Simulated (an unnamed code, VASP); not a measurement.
# Te2Mo: VASP beside the unnamed code

File POSCAR:

```
Te2Mo
1.0
   -3.5635452172      0.0000000000      0.0000000000
   -1.7817726086     -3.0861206856      0.0000000000
   -0.7127090434      0.0000000000     14.7262210532
Te Mo
4 2
Direct
    0.2076365423      0.3333333333      0.6284839550
    0.6409698757      0.6666666667      0.1284839550
    0.1590301243      0.3333333333      0.8715160450
    0.5923634577      0.6666666667      0.3715160450
    0.2833333333      0.3333333333      0.2500000000
    0.5166666667      0.6666666667      0.7500000000
```

File INCAR.step1:

```
PREC = Accurate ; ENCUT = 550
ISMEAR = 0 ; SIGMA = 0.05
LREAL = False ; LASPH = True
NELM = 120 ; NBANDS = 35
GGA = PE ; ALGO = Normal
EDIFF = 1E-5 ; LWAVE = True
LCHARG = False ; GGA_COMPAT = False
```

INCAR.step2

```
PREC = Accurate ; ENCUT = 550
EDIFF = 1E-6 ; ISMEAR = 0
SIGMA = 0.05 ; LREAL = False
LASPH = True ; NELM = 120
ALGO = Normal ; ISIF = 2
LWAVE = False ; LCHARG = True
METAGGA = R2SCAN ; LMIXTAU = True
LELF = True ; LVHAR = True
NBANDS = 35 ; ISTART = 1
GGA_COMPAT = False
```

KPOINTS

```
Automatic mesh
0
Gamma
  9 9 2
```

Input for the unnamed code:

```yaml
crystal:
  lattice:
    - [-3.5635452172, 0.0, 0.0]
    - [-1.7817726086, -3.0861206856, 0.0]
    - [-0.7127090434, 0.0, 14.7262210532]
  atoms:
    - { symbol: Te, position: [0.2076365423, 0.3333333333, 0.628483955] }
    - { symbol: Te, position: [0.6409698757, 0.6666666667, 0.128483955] }
    - { symbol: Te, position: [0.1590301243, 0.3333333333, 0.871516045] }
    - { symbol: Te, position: [0.5923634577, 0.6666666667, 0.371516045] }
    - { symbol: Mo, position: [0.2833333333, 0.3333333333, 0.25] }
    - { symbol: Mo, position: [0.5166666667, 0.6666666667, 0.75] }
basis:
  ecutwfc: 500
kpoints:
  mp_grid: { grid: [9, 9, 2] }
hamiltonian:
  xc: r2scan
scf:
  occupations: { method: gaussian, width: 0.05 }
output:
  forces: true
  stress: true
  eigenvalues: true
  write_density: true
  write_potential: true
  elf: true
  volumetric_format: npy
```

Alike in both runs: task single point; functional r2SCAN; k mesh 9 × 9 × 2; occupations gaussian, width 0.05 eV; no spin polarisation.

|  | VASP | unnamed code |
| --- | --- | --- |
| version | VASP 6.6.1 | unnamed code |
| potentials or method | VASP PAW PBE potentials, release 64 (Te, Mo_sv) | scalar-relativistic, plane waves, PAW |
| plane-wave cutoff (eV) | 550 | 500 |
| valence electrons in the cell | 52 | 92 |

The unnamed code gave:

* gap on the k mesh at the Fermi level (eV): 1.05
* least direct gap on the mesh (eV): 1.06
* pressure (GPa): 0.1
* traceless stress, the component that is largest in VASP (GPa): 0.24
* rms of the force components (eV/Å): 0.021

Q: What did VASP give for the same quantities?

A: gap on the k mesh at the Fermi level (eV): 1.04; least direct gap on the mesh (eV): 1.07; pressure (GPa): 0.2; traceless stress, the component that is largest in VASP (GPa): 0.24; rms of the force components (eV/Å): 0.019.

VASP's potentials were made for PBE, not for r2SCAN. Atom by atom the forces differ by 0.012 eV/Å (rms over components). VASP's potentials hold 52 valence electrons a cell and the unnamed code's 92, so a difference there can come from the potentials and not from the codes.

Neither program's run includes spin-orbit coupling.

Cost of the runs:

|  | VASP | unnamed code |
| --- | --- | --- |
| wall time | not given | 87 s |
| run on | 1 core | 2 threads |
| processor | AMD EPYC 9R45 (Zen 5) | Intel Xeon at 2.5 GHz (Skylake/Cascade Lake) |
| launch command | `mpirun -np 1 vasp_std > vasp.out` | `dft run input.yaml --threads 2 --pin off --max-ram 5120MiB --backend cpu --events-out ev --progress --plain --runs-dir out` |

Each time is that of a single run on a shared host, so it is rough. A time includes anything else that the run computed. The unnamed code was a development build. These times show the scale of the cost.
